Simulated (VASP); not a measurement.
# TaSe2 in VASP: single point with PBEsol+D3(BJ)

Aim: the single point of TaSe2 with PBEsol+D3(BJ).

Program: VASP 6.6.1. These are calculated values, not measurements. Logs are shortened: lines on timing, memory, paths and dates and some standing lists are left out, and cuts for length are marked.

## Step 1: The cell of the first run

The cell holds a slab with vacuum, 3 atoms: a = 3.418 Å, b = 3.418 Å, c = 25.160 Å, α = 90.00°, β = 90.00°, γ = 120.00°.

## Step 2: Single point, PBEsol+D3(BJ)

INCAR reads:

```
SYSTEM = TaSe2
PREC     = Accurate       ! precision mode
ENCUT    = 400            ! plane-wave cutoff, eV
EDIFF    = 1E-6           ! SCF threshold, eV
ISMEAR   = 0              ! smearing method
SIGMA    = 0.04           ! smearing width, eV
LREAL    = .FALSE.        ! projectors in reciprocal space
LASPH    = .TRUE.         ! aspherical terms in the spheres
NELM     = 120            ! most SCF steps
ALGO     = Normal         ! electronic algorithm
ISIF     = 2              ! what is computed and relaxed
LWAVE    = .FALSE.        ! write WAVECAR
LCHARG   = .FALSE.        ! write CHGCAR
LDIPOL   = .TRUE.       
IDIPOL   = 3            
DIPOL    = 0.5 0.5 0.628
GGA      = PS             ! functional
IVDW     = 12             ! dispersion correction
NBANDS   = 18             ! bands
GGA_COMPAT= .FALSE.      
NELMDL   = -8
```

KPOINTS reads:

```
Automatic mesh
0
G
  12 12 1
  0 0 0
```

POSCAR reads:

```
TaSe2
1.0
    3.4180834515      0.0000000000      0.0000000000
   -1.7090417257      2.9601471012      0.0000000000
    0.0000000000      0.0000000000     25.1600000000
Se Ta
2 1
Direct
    0.3333333333      0.6666666667      0.5624101807
    0.3333333333      0.6666666667      0.6945694357
    0.0000000000      0.0000000000      0.6280564728
```

Potentials or basis: VASP PAW PBE potentials, release 64 (Se, Ta_pv).

On the command line:

```bash
> cat potpaw_PBE.64/Se/POTCAR potpaw_PBE.64/Ta_pv/POTCAR > POTCAR
> mpirun -np 1 vasp_std > vasp.out
```

OUTCAR:

```text
SYSTEM = TaSe2
   PREC = Accurate
   ENCUT = 400
   EDIFF = 1E-6
   ISMEAR = 0
   LREAL = .FALSE.
   LASPH = .TRUE.
   NELM = 120
   ISIF = 2
   GGA = PS
   IVDW = 12
   NELMDL = -8
 IVDW          = 12

 ion  position               nearest neighbor table
   1  0.333  0.667  0.562-   3 2.57   3 2.57   3 2.57
   2  0.333  0.667  0.695-   3 2.59   3 2.59   3 2.59
   3  0.000  0.000  0.628-   1 2.57   1 2.57   1 2.57   2 2.59   2 2.59   2 2.59

  LATTYP: Found a hexagonal cell.
 ALAT       =     3.4180834515
 C/A-ratio  =     7.3608501246

  Lattice vectors:

 A1 = (   3.4180834515,   0.0000000000,   0.0000000000)
 A2 = (  -1.7090417257,   2.9601471012,   0.0000000000)
 A3 = (   0.0000000000,   0.0000000000,  25.1600000000)

Analysis of symmetry for initial positions (statically):
=====================================================================
 Subroutine PRICEL returns:
 Original cell was already a primitive cell.

 Routine SETGRP: Setting up the symmetry group for a
 hexagonal supercell.

 Subroutine GETGRP returns: Found  6 space group operations
 (whereof  6 operations were pure point group operations)
 out of a pool of 24 trial point group operations.

The static configuration has the point symmetry C_3v.

Analysis of symmetry for dynamics (positions and initial velocities):
=====================================================================
 Subroutine PRICEL returns:
 Original cell was already a primitive cell.

 Routine SETGRP: Setting up the symmetry group for a
 hexagonal supercell.

 Subroutine GETGRP returns: Found  6 space group operations
 (whereof  6 operations were pure point group operations)
 out of a pool of 24 trial point group operations.

The dynamic configuration has the point symmetry C_3v.

 Subroutine INISYM returns: Found  6 space group operations
 (whereof  6 operations are pure point group operations),
 and found     1 'primitive' translations

----------------------------------------------------------------------------------------

                                     Primitive cell

  volume of cell :     254.5696

  direct lattice vectors                    reciprocal lattice vectors
     3.418083451  0.000000000  0.000000000     0.292561611  0.168910525  0.000000000
    -1.709041726  2.960147101  0.000000000     0.000000000  0.337821049  0.000000000
     0.000000000  0.000000000 25.160000000     0.000000000  0.000000000  0.039745628

  length of vectors
     3.418083451  3.418083451 25.160000000     0.337821049  0.337821049  0.039745628

  position of ions in fractional coordinates (direct lattice)
     0.333333333  0.666666667  0.562410181
     0.333333333  0.666666667  0.694569436
     0.000000000  0.000000000  0.628056473

  ion indices of the primitive-cell ions
   primitive index   ion index
                 1           1
                 2           2
                 3           3

----------------------------------------------------------------------------------------

 KPOINTS: Automatic mesh

Automatic generation of k-mesh.
 Grid dimensions read from file:
 generate k-points for:   12   12    1

 Generating k-lattice:

  Cartesian coordinates                     Fractional coordinates (reciprocal lattice)
     0.024380134  0.014075877  0.000000000     0.083333333  0.000000000  0.000000000
     0.000000000  0.028151754  0.000000000     0.000000000  0.083333333  0.000000000
     0.000000000  0.000000000  0.039745628     0.000000000  0.000000000  1.000000000

  Length of vectors
     0.028151754  0.028151754  0.039745628

  Shift w.r.t. Gamma in fractional coordinates (k-lattice)
     0.000000000  0.000000000  0.000000000

 Subroutine IBZKPT returns following result:
 ===========================================

 Found     19 irreducible k-points:

 Following reciprocal coordinates:
            Coordinates               Weight
  0.000000  0.000000  0.000000      1.000000
  0.083333 -0.000000  0.000000      6.000000
  0.166667 -0.000000  0.000000      6.000000
  0.250000 -0.000000  0.000000      6.000000
  0.333333 -0.000000  0.000000      6.000000
  0.416667 -0.000000  0.000000      6.000000
[... 11 lines left out ...]
  0.333333  0.250000  0.000000     12.000000
  0.333333  0.333333  0.000000      2.000000
   k-points           NKPTS =     19   k-points in BZ     NKDIM =     19   number of bands    NBANDS=     18
   number of dos      NEDOS =    301   number of ions     NIONS =      3
   total plane-waves  NPLWV =  96768
   dimension x,y,z NGX =    24 NGY =   24 NGZ =  168
   dimension x,y,z NGXF=    48 NGYF=   48 NGZF=  336
   ions per type =               2   1
   NGX,Y,Z   is equivalent  to a cutoff of  11.67, 11.67, 11.10 a.u.
   NGXF,Y,Z  is equivalent  to a cutoff of  23.35, 23.35, 22.20 a.u.
 SYSTEM =  TaSe2
   PREC   = accura    normal or accurate (medium, high low for compatibility)
   ISTART =      0    job   : 0-new  1-cont  2-samecut
   ICHARG =      2    charge: 1-file 2-atom 10-const
   ISPIN  =      1    spin polarized calculation?
   LNONCOLLINEAR =      F non collinear calculations
   LSORBIT =      F    spin-orbit coupling
   LASPH  =      T    aspherical Exc in radial PAW
   ENCUT  =  400.0 eV  29.40 Ry    5.42 a.u.   5.57  5.57 41.03*2*pi/ulx,y,z
   NELM   =    120;   NELMIN=  2; NELMDL= -8     # of ELM steps
   EDIFF  = 0.1E-05   stopping-criterion for ELM
   LREAL  =      F    real-space projection
   EDIFFG = 0.1E-04   stopping-criterion for IOM
   NSW    =      0    number of steps for IOM
   IBRION =     -1    ionic relax: 0-MD 1-quasi-New 2-CG
   NFREE  =      0    steps in history (QN), initial steepest desc. (CG)
   ISIF   =      2    stress and relaxation
   ISYM   =      2    0-nonsym 1-usesym 2-fastsym
   POTIM  = 0.5000    time-step for ionic-motion
   TEBEG  =    0.0;   TEEND  =   0.0 temperature during run
   PSTRESS=    0.0 pullay stress
   NELECT =      23.0000    total number of electrons
   NUPDOWN=      -1.0000    fix difference up-down
   EMIN   =  10.00;   EMAX   =-10.00  energy-range for DOS
   EFERMI =   0.00;   METHOD = LEGACY
   ISMEAR =     0;   SIGMA  =   0.04  broadening in eV -4-tet -1-fermi 0-gaus
   EFERMI_NEDOS =   21; number of points for ismear=-14 and -15
   IALGO  =     38    algorithm
   IMIX   =      4    mixing-type and parameters
     AMIX     =   0.40;   BMIX     =  1.00
     AMIX_MAG =   1.60;   BMIX_MAG =  1.00
  volume/ion in A,a.u.               =      84.86       572.64
  Fermi-wavevector in a.u.,A,eV,Ry     =   0.734596  1.388185  7.342130  0.539631
  Thomas-Fermi vector in A             =   1.827588
   LORBIT       =      0    0 simple, 1 ext, 2 COOP (PROOUT), +10 PAW based schemes
   GGA     = PS    functional components
   LHFCALC =     F    Hartree Fock is set to
   AEXX    =    0.0000 exact exchange contribution
   IVDW    =    12    specifies the selected vdW correction
   LEPSILON=     F    determine dielectric tensor
   LRPA    =     F    only Hartree local field effects (RPA)
 non-spin polarized calculation
 Gauss-broadening in eV      SIGMA  =   0.04
  energy-cutoff  :      400.00
  volume of cell :      254.57
 maximum number of plane-waves:      4691
 NGX is ok and might be reduce to    24
   NGX = 11   NGY = 11   NGZ = 83

 dipolmoment           0.000000      0.000000     -0.000060 electrons x Angstroem

 number of electron      22.9999998 magnetization

 dipolmoment           0.000000      0.000000      0.002136 electrons x Angstroem

 Free energy of the ion-electron system (eV)
  ---------------------------------------------------
  ext. energy  EPLUGINS =         0.00000000
  ---------------------------------------------------
  free energy    TOTEN  =       -22.67846955 eV

  energy without entropy =      -22.67658062  energy(sigma->0) =      -22.67752509

 E-fermi :  -3.0573     XC(G=0):  -3.0694

 val. band max:       -3.0855995118   @ k =   0.2500   0.1667   0.0000
 cond. band min:      -2.9294365972   @ k =   0.3333   0.1667   0.0000
 fundamental gap:      0.1561629147
 Fermi energy:        -3.0573242743

 k-point     1 :       0.0000    0.0000    0.0000
  band No.  band energies     occupation
      1     -37.5043      2.00000
      2     -37.4184      2.00000
      3     -37.4184      2.00000
      4     -17.1830      2.00000
      5     -15.9024      2.00000
      6      -8.5775      2.00000
[... 10 lines left out ...]
     17       1.2673      0.00000
     18       2.1697      0.00000

 k-point     2 :       0.0833   -0.0000    0.0000
  band No.  band energies     occupation
      1     -37.5011      2.00000
      2     -37.4342      2.00000
      3     -37.4220      2.00000
      4     -17.0905      2.00000
      5     -15.8631      2.00000
      6      -8.4561      2.00000
[... 10 lines left out ...]
     17       1.7634      0.00000
     18       2.3026      0.00000

 k-point     3 :       0.1667   -0.0000    0.0000
  band No.  band energies     occupation
      1     -37.4925      2.00000
      2     -37.4770      2.00000
      3     -37.4319      2.00000
      4     -16.8272      2.00000
      5     -15.7513      2.00000
      6      -8.1186      2.00000
[... 10 lines left out ...]
     17       2.4066      0.00000
     18       2.6664      0.00000

 k-point     4 :       0.2500   -0.0000    0.0000
  band No.  band energies     occupation
      1     -37.5350      2.00000
      2     -37.4806      2.00000
      3     -37.4453      2.00000
      4     -16.4374      2.00000
      5     -15.5869      2.00000
      6      -7.7002      2.00000
[... 270 lines left out ...]
      4     -15.5203      2.00000
      5     -15.1960      2.00000
      6      -7.9558      2.00000
[... 10 lines left out ...]
     17       3.5173      0.00000
     18       4.5579      0.00000

 k-point    18 :       0.3333    0.2500    0.0000
  band No.  band energies     occupation
      1     -37.6096      2.00000
      2     -37.5382      2.00000
      3     -37.4524      2.00000
      4     -15.3271      2.00000
      5     -15.1104      2.00000
      6      -7.9719      2.00000
[... 10 lines left out ...]
     17       3.0398      0.00000
     18       4.3345      0.00000

 k-point    19 :       0.3333    0.3333    0.0000
  band No.  band energies     occupation
      1     -37.5931      2.00000
      2     -37.5643      2.00000
      3     -37.4508      2.00000
      4     -15.2579      2.00000
      5     -15.0762      2.00000
      6      -7.7464      2.00000
[... 10 lines left out ...]
     17       3.2800      0.00000
     18       3.7040      0.00000

------------------------ aborting loop because EDIFF is reached ----------------------------------------

 vacuum level on the upper side and lower side of the slab       (xc-potential included)         0.009        -0.028

 Edisp (eV)   -0.81624

 E8    (eV) :    -0.5737

  FORCE on cell =-STRESS in cart. coord.  units (eV):
  Direction    XX          YY          ZZ          XY          YZ          ZX
  --------------------------------------------------------------------------------------
  -------------------------------------------------------------------------------------
  Total      -0.56636    -0.56636     0.23561    -0.00000     0.00000     0.00000
  in kB      -3.56449    -3.56449     1.48285    -0.00000     0.00000     0.00000
  external pressure =       -1.88 kB  Pullay stress =        0.00 kB

 VOLUME and BASIS-vectors are now :
 -----------------------------------------------------------------------------
  energy-cutoff  :      400.00
  volume of cell :      254.57
      direct lattice vectors                 reciprocal lattice vectors
     3.418083451  0.000000000  0.000000000     0.292561611  0.168910525  0.000000000
    -1.709041726  2.960147101  0.000000000     0.000000000  0.337821049  0.000000000
     0.000000000  0.000000000 25.160000000     0.000000000  0.000000000  0.039745628

 POSITION                                       TOTAL-FORCE (eV/Angst)
 -----------------------------------------------------------------------------------
     -0.00000      1.97343     14.15024        -0.000000      0.000000     -0.196089
     -0.00000      1.97343     17.47537        -0.000000      0.000000     -0.035507
      0.00000      0.00000     15.80190         0.000000      0.000000      0.231596
 -----------------------------------------------------------------------------------
    total drift:                                0.000000     -0.000000      0.000156

  FREE ENERGIE OF THE ION-ELECTRON SYSTEM (eV)
  ---------------------------------------------------
  free  energy   TOTEN  =       -23.4947116233 eV

  energy  without entropy=      -23.4928226881  energy(sigma->0) =      -23.49376716

 vacuum level on the upper side and lower side of the slab         2.422         2.384
```

It took 2.9 min on 1 thread of AMD EPYC 7R43 (Zen 3), shared host; peak memory 0.27 GiB.

Results:

```
Free energy                : -23.4947 eV
Largest force              : 0.232 eV/Å
Band gap on the k mesh     : zero (an odd number of electrons rules out a gap without spin polarisation)
Dispersion energy per atom : -0.272 eV
```

Forces in eV/Å, atoms in the order of the input:
```
Se   0.000  0.000 -0.196
Se   0.000  0.000 -0.036
Ta   0.000  0.000  0.232
```

Caveat: the PAW data sets were made with another functional, which shifts forces and pressure a little; spin-orbit coupling is left out, which moves the levels of the heavy elements.
